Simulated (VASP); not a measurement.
Input of a VASP 6.6.1 run:

File INCAR:

```
SYSTEM = SiC
PREC = Accurate
ENCUT = 600
EDIFF = 1E-6
ISMEAR = 0
SIGMA = 0.01
LREAL = .FALSE.
LASPH = .TRUE.
NELM = 120
ALGO = Normal
ISIF = 2
LWAVE = .FALSE.
LCHARG = .FALSE.
GGA = PE
NBANDS = 16
GGA_COMPAT = .FALSE.
```

File KPOINTS:

```
Automatic mesh
0
G
  3 6 6
  0 0 0
```

The input POSCAR:

```
SiC
1.0
    0.0000000000      4.3800000000      4.3800000000
    2.1900000000      0.0000000000      2.1900000000
    2.1900000000      0.0000000000     -2.1900000000
Si C
2 2
Direct
    0.0000000000     -0.0027166942      0.0000000000
    0.5000000000      0.0027166942      0.0000000000
    0.2500000000      0.2596863943      0.2500000000
    0.7500000000      0.2403136057      0.2500000000
```

Potentials or basis: VASP PAW PBE potentials, release 64 (Si, C).

Launch:

```sh
$ cat potpaw_PBE.64/Si/POTCAR potpaw_PBE.64/C/POTCAR > POTCAR
$ mpirun -np 1 vasp_std > vasp.out
```

Problem. What does it give for the largest force?

Solution. 0.726 eV/Å.

Problem. Predict the pressure.

Solution. 0.0 GPa.

Forces in eV/Å, atoms in the order of the input:
```
Si   0.336 -0.045  0.336
Si  -0.336 -0.045 -0.336
C   -0.513  0.045 -0.513
C    0.513  0.045  0.513
```

Cost: the PBE single point behind this (4 atoms in its input) took 36 s (wall time) on one MPI rank of Intel Xeon 8481C. The host was shared with other jobs.
